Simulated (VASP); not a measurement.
# Te3W2Se (an interface model) in VASP: single point with PBEsol+D3(BJ)

Aim: the single point of Te3W2Se (an interface model) with PBEsol+D3(BJ).

All numbers are computed with VASP 6.6.1; they aren't measurements. Logs are shortened: lines on timing, memory, paths and dates and some standing lists are left out, and cuts for length are marked.

## Step 1: The cell of the first run

The cell holds layers of an interface, 6 atoms: a = 3.397 Å, b = 3.397 Å, c = 25.320 Å, α = 90.00°, β = 90.00°, γ = 120.00°.

## Step 2: Single point, PBEsol+D3(BJ)

INCAR reads:

```
SYSTEM = Te3W2Se
PREC = Accurate
ENCUT = 400
EDIFF = 1E-6
ISMEAR = 0
SIGMA = 0.04
LREAL = .FALSE.
LASPH = .TRUE.
NELM = 120
ALGO = Normal
ISIF = 2
LWAVE = .FALSE.
LCHARG = .TRUE.
LDIPOL = .TRUE.
IDIPOL = 3
DIPOL = 0.5 0.5 0.501
GGA = PS
IVDW = 12
LELF = .TRUE.
LVHAR = .TRUE.
LVACPOTAV = .TRUE.
NBANDS = 35
GGA_COMPAT = .FALSE.
NELMDL = -8
```

KPOINTS reads:

```
Automatic mesh
0
G
  12 12 1
  0 0 0
```

POSCAR reads:

```
Te3W2Se
1.0
    3.3972275462      0.0000000000      0.0000000000
   -1.6986137731      2.9420853575      0.0000000000
    0.0000000000      0.0000000000     25.3200000000
Te W Se
3 2 1
Direct
    0.6666666667      0.3333333333      0.2868517072
    0.6666666667      0.3333333333      0.4326064564
    0.6666666667      0.3333333333      0.7125019459
    0.3333333333      0.6666666667      0.3597310874
    0.3333333333      0.6666666667      0.6392166929
    0.6666666667      0.3333333333      0.5758061701
```

Potentials or basis: VASP PAW PBE potentials, release 64 (Te, W_sv, Se).

Run with:

```bash
cat potpaw_PBE.64/Te/POTCAR potpaw_PBE.64/W_sv/POTCAR potpaw_PBE.64/Se/POTCAR > POTCAR
mpirun -np 1 vasp_std > vasp.out
```

OUTCAR:

```text
SYSTEM = Te3W2Se
   PREC = Accurate
   ENCUT = 400
   EDIFF = 1E-6
   ISMEAR = 0
   LREAL = .FALSE.
   LASPH = .TRUE.
   NELM = 120
   ISIF = 2
   GGA = PS
   IVDW = 12
   NELMDL = -8
 IVDW          = 12

 ion  position               nearest neighbor table
   1  0.667  0.333  0.287-   4 2.69   4 2.69   4 2.69
   2  0.667  0.333  0.433-   4 2.69   4 2.69   4 2.69
   3  0.667  0.333  0.713-   5 2.70   5 2.70   5 2.70
   4  0.333  0.667  0.360-   2 2.69   2 2.69   2 2.69   1 2.69   1 2.69   1 2.69
   5  0.333  0.667  0.639-   6 2.53   6 2.53   6 2.53   3 2.70   3 2.70   3 2.70
   6  0.667  0.333  0.576-   5 2.53   5 2.53   5 2.53

  LATTYP: Found a hexagonal cell.
 ALAT       =     3.3972275462
 C/A-ratio  =     7.4531363165

  Lattice vectors:

 A1 = (   3.3972275462,   0.0000000000,   0.0000000000)
 A2 = (  -1.6986137731,   2.9420853575,   0.0000000000)
 A3 = (   0.0000000000,   0.0000000000,  25.3200000000)

Analysis of symmetry for initial positions (statically):
=====================================================================
 Subroutine PRICEL returns:
 Original cell was already a primitive cell.

 Routine SETGRP: Setting up the symmetry group for a
 hexagonal supercell.

 Subroutine GETGRP returns: Found  6 space group operations
 (whereof  6 operations were pure point group operations)
 out of a pool of 24 trial point group operations.

The static configuration has the point symmetry C_3v.

Analysis of symmetry for dynamics (positions and initial velocities):
=====================================================================
 Subroutine PRICEL returns:
 Original cell was already a primitive cell.

 Routine SETGRP: Setting up the symmetry group for a
 hexagonal supercell.

 Subroutine GETGRP returns: Found  6 space group operations
 (whereof  6 operations were pure point group operations)
 out of a pool of 24 trial point group operations.

The dynamic configuration has the point symmetry C_3v.

 Subroutine INISYM returns: Found  6 space group operations
 (whereof  6 operations are pure point group operations),
 and found     1 'primitive' translations

----------------------------------------------------------------------------------------

                                     Primitive cell

  volume of cell :     253.0717

  direct lattice vectors                    reciprocal lattice vectors
     3.397227546  0.000000000  0.000000000     0.294357674  0.169947483  0.000000000
    -1.698613773  2.942085357  0.000000000     0.000000000  0.339894965  0.000000000
     0.000000000  0.000000000 25.320000000     0.000000000  0.000000000  0.039494471

  length of vectors
     3.397227546  3.397227546 25.320000000     0.339894965  0.339894965  0.039494471

  position of ions in fractional coordinates (direct lattice)
     0.666666667  0.333333333  0.286851707
     0.666666667  0.333333333  0.432606456
     0.666666667  0.333333333  0.712501946
     0.333333333  0.666666667  0.359731087
     0.333333333  0.666666667  0.639216693
     0.666666667  0.333333333  0.575806170

  ion indices of the primitive-cell ions
   primitive index   ion index
                 1           1
                 2           2
                 3           3
                 4           4
                 5           5
                 6           6

----------------------------------------------------------------------------------------

 KPOINTS: Automatic mesh

Automatic generation of k-mesh.
 Grid dimensions read from file:
 generate k-points for:   12   12    1

 Generating k-lattice:

  Cartesian coordinates                     Fractional coordinates (reciprocal lattice)
     0.024529806  0.014162290  0.000000000     0.083333333  0.000000000  0.000000000
     0.000000000  0.028324580  0.000000000     0.000000000  0.083333333  0.000000000
     0.000000000  0.000000000  0.039494471     0.000000000  0.000000000  1.000000000

  Length of vectors
     0.028324580  0.028324580  0.039494471

  Shift w.r.t. Gamma in fractional coordinates (k-lattice)
     0.000000000  0.000000000  0.000000000

 Subroutine IBZKPT returns following result:
 ===========================================

 Found     19 irreducible k-points:

 Following reciprocal coordinates:
            Coordinates               Weight
  0.000000  0.000000  0.000000      1.000000
  0.083333 -0.000000  0.000000      6.000000
  0.166667 -0.000000  0.000000      6.000000
  0.250000  0.000000  0.000000      6.000000
  0.333333 -0.000000  0.000000      6.000000
  0.416667 -0.000000  0.000000      6.000000
[... 11 lines left out ...]
  0.333333  0.250000  0.000000     12.000000
  0.333333  0.333333  0.000000      2.000000
   k-points           NKPTS =     19   k-points in BZ     NKDIM =     19   number of bands    NBANDS=     35
   number of dos      NEDOS =    301   number of ions     NIONS =      6
   total plane-waves  NPLWV =  96768
   dimension x,y,z NGX =    24 NGY =   24 NGZ =  168
   dimension x,y,z NGXF=    48 NGYF=   48 NGZF=  336
   ions per type =               3   2   1
   NGX,Y,Z   is equivalent  to a cutoff of  11.74, 11.74, 11.03 a.u.
   NGXF,Y,Z  is equivalent  to a cutoff of  23.49, 23.49, 22.06 a.u.
 SYSTEM =  Te3W2Se
   PREC   = accura    normal or accurate (medium, high low for compatibility)
   ISTART =      0    job   : 0-new  1-cont  2-samecut
   ICHARG =      2    charge: 1-file 2-atom 10-const
   ISPIN  =      1    spin polarized calculation?
   LNONCOLLINEAR =      F non collinear calculations
   LSORBIT =      F    spin-orbit coupling
   LASPH  =      T    aspherical Exc in radial PAW
   ENCUT  =  400.0 eV  29.40 Ry    5.42 a.u.   5.54  5.54 41.29*2*pi/ulx,y,z
   NELM   =    120;   NELMIN=  2; NELMDL= -8     # of ELM steps
   EDIFF  = 0.1E-05   stopping-criterion for ELM
   LREAL  =      F    real-space projection
   EDIFFG = 0.1E-04   stopping-criterion for IOM
   NSW    =      0    number of steps for IOM
   IBRION =     -1    ionic relax: 0-MD 1-quasi-New 2-CG
   NFREE  =      0    steps in history (QN), initial steepest desc. (CG)
   ISIF   =      2    stress and relaxation
   ISYM   =      2    0-nonsym 1-usesym 2-fastsym
   POTIM  = 0.5000    time-step for ionic-motion
   TEBEG  =    0.0;   TEEND  =   0.0 temperature during run
   PSTRESS=    0.0 pullay stress
   NELECT =      52.0000    total number of electrons
   NUPDOWN=      -1.0000    fix difference up-down
   EMIN   =  10.00;   EMAX   =-10.00  energy-range for DOS
   EFERMI =   0.00;   METHOD = LEGACY
   ISMEAR =     0;   SIGMA  =   0.04  broadening in eV -4-tet -1-fermi 0-gaus
   EFERMI_NEDOS =   21; number of points for ismear=-14 and -15
   IALGO  =     38    algorithm
   IMIX   =      4    mixing-type and parameters
     AMIX     =   0.40;   BMIX     =  1.00
     AMIX_MAG =   1.60;   BMIX_MAG =  1.00
  volume/ion in A,a.u.               =      42.18       284.64
  Fermi-wavevector in a.u.,A,eV,Ry     =   0.966039  1.825549 12.697388  0.933232
  Thomas-Fermi vector in A             =   2.095807
   LORBIT       =      0    0 simple, 1 ext, 2 COOP (PROOUT), +10 PAW based schemes
   GGA     = PS    functional components
   LHFCALC =     F    Hartree Fock is set to
   AEXX    =    0.0000 exact exchange contribution
   IVDW    =    12    specifies the selected vdW correction
   LEPSILON=     F    determine dielectric tensor
   LRPA    =     F    only Hartree local field effects (RPA)
 non-spin polarized calculation
 Gauss-broadening in eV      SIGMA  =   0.04
  energy-cutoff  :      400.00
  volume of cell :      253.07
 maximum number of plane-waves:      4691
 NGX is ok and might be reduce to    24
   NGX = 11   NGY = 11   NGZ = 83

 number of electron      52.0000002 magnetization

 dipolmoment           0.000000      0.000000     -0.028152 electrons x Angstroem

 Free energy of the ion-electron system (eV)
  ---------------------------------------------------
  ext. energy  EPLUGINS =         0.00000000
  ---------------------------------------------------
  free energy    TOTEN  =       -42.98595525 eV

  energy without entropy =      -42.98595525  energy(sigma->0) =      -42.98595525

 E-fermi :   2.6878     XC(G=0):  -6.3923

 val. band max:        2.3505789280   @ k =   0.3333   0.3333   0.0000
 cond. band min:       3.2417057300   @ k =   0.3333   0.3333   0.0000
 fundamental gap:      0.8911268020
 Fermi energy:         2.6878058148

 k-point     1 :       0.0000    0.0000    0.0000
  band No.  band energies     occupation
      1     -72.0018      2.00000
      2     -71.3528      2.00000
      3     -36.2559      2.00000
      4     -36.1488      2.00000
      5     -36.1488      2.00000
      6     -35.6668      2.00000
[... 27 lines left out ...]
     34       6.2708      0.00000
     35       6.2708      0.00000

 k-point     2 :       0.0833   -0.0000    0.0000
  band No.  band energies     occupation
      1     -72.0014      2.00000
      2     -71.3523      2.00000
      3     -36.2537      2.00000
      4     -36.1600      2.00000
      5     -36.1514      2.00000
      6     -35.6646      2.00000
[... 27 lines left out ...]
     34       6.1018      0.00000
     35       6.1070      0.00000

 k-point     3 :       0.1667   -0.0000    0.0000
  band No.  band energies     occupation
      1     -72.0002      2.00000
      2     -71.3512      2.00000
      3     -36.2477      2.00000
      4     -36.1907      2.00000
      5     -36.1587      2.00000
      6     -35.6585      2.00000
[... 27 lines left out ...]
     34       6.3231      0.00000
     35       6.4742      0.00000
[... 533 lines left out ...]
 k-point    18 :       0.3333    0.2500    0.0000
  band No.  band energies     occupation
      1     -71.9947      2.00000
      2     -71.3457      2.00000
      3     -36.2861      2.00000
      4     -36.2357      2.00000
      5     -36.2199      2.00000
      6     -35.6320      2.00000
[... 27 lines left out ...]
     34       6.3908      0.00000
     35       6.8760      0.00000

 k-point    19 :       0.3333    0.3333    0.0000
  band No.  band energies     occupation
      1     -71.9945      2.00000
      2     -71.3455      2.00000
      3     -36.2737      2.00000
      4     -36.2549      2.00000
      5     -36.2188      2.00000
      6     -35.6292      2.00000
[... 27 lines left out ...]
     34       6.7113      0.00000
     35       6.8086      0.00000

------------------------ aborting loop because EDIFF is reached ----------------------------------------

 Edisp (eV)   -2.49453

 E8    (eV) :    -1.7506

  FORCE on cell =-STRESS in cart. coord.  units (eV):
  Direction    XX          YY          ZZ          XY          YZ          ZX
  --------------------------------------------------------------------------------------
  -------------------------------------------------------------------------------------
  Total      -0.14368    -0.14368     0.24059     0.00000    -0.00000     0.00000
  in kB      -0.90960    -0.90960     1.52316     0.00000    -0.00000     0.00000
  external pressure =       -0.10 kB  Pullay stress =        0.00 kB

 VOLUME and BASIS-vectors are now :
 -----------------------------------------------------------------------------
  energy-cutoff  :      400.00
  volume of cell :      253.07
      direct lattice vectors                 reciprocal lattice vectors
     3.397227546  0.000000000  0.000000000     0.294357674  0.169947483  0.000000000
    -1.698613773  2.942085357  0.000000000     0.000000000  0.339894965  0.000000000
     0.000000000  0.000000000 25.320000000     0.000000000  0.000000000  0.039494471

 POSITION                                       TOTAL-FORCE (eV/Angst)
 -----------------------------------------------------------------------------------
      1.69861      0.98070      7.26309        -0.000000      0.000000     -0.039973
      1.69861      0.98070     10.95360        -0.000000      0.000000      0.039435
      1.69861      0.98070     18.04055        -0.000000     -0.000000      0.042185
     -0.00000      1.96139      9.10839        -0.000000      0.000000     -0.000990
     -0.00000      1.96139     16.18497         0.000000      0.000000      0.012713
      1.69861      0.98070     14.57941         0.000000     -0.000000     -0.053370
 -----------------------------------------------------------------------------------
    total drift:                                0.000000     -0.000000     -0.000585

  FREE ENERGIE OF THE ION-ELECTRON SYSTEM (eV)
  ---------------------------------------------------
  free  energy   TOTEN  =       -45.4804805544 eV

  energy  without entropy=      -45.4804805544  energy(sigma->0) =      -45.48048055

 vacuum level on the upper side and lower side of the slab         6.532         7.042
```

Wall time 3.9 min (1 thread of Intel Xeon (Emerald Rapids), shared host); peak memory 0.36 GiB.

What came out:

* Free energy: -45.4805 eV
* Largest force: 0.053 eV/Å
* Band gap on the k mesh: 0.89 eV
* Dispersion energy per atom: -0.416 eV

Forces on the atoms (eV/Å):
```
Te   0.000  0.000 -0.040
Te   0.000  0.000  0.039
Te   0.000  0.000  0.042
W    0.000  0.000 -0.001
W    0.000  0.000  0.013
Se   0.000  0.000 -0.053
```

Caveat: the PAW data sets were made with another functional, which shifts forces and pressure a little; spin-orbit coupling is left out, which moves the levels of the heavy elements.
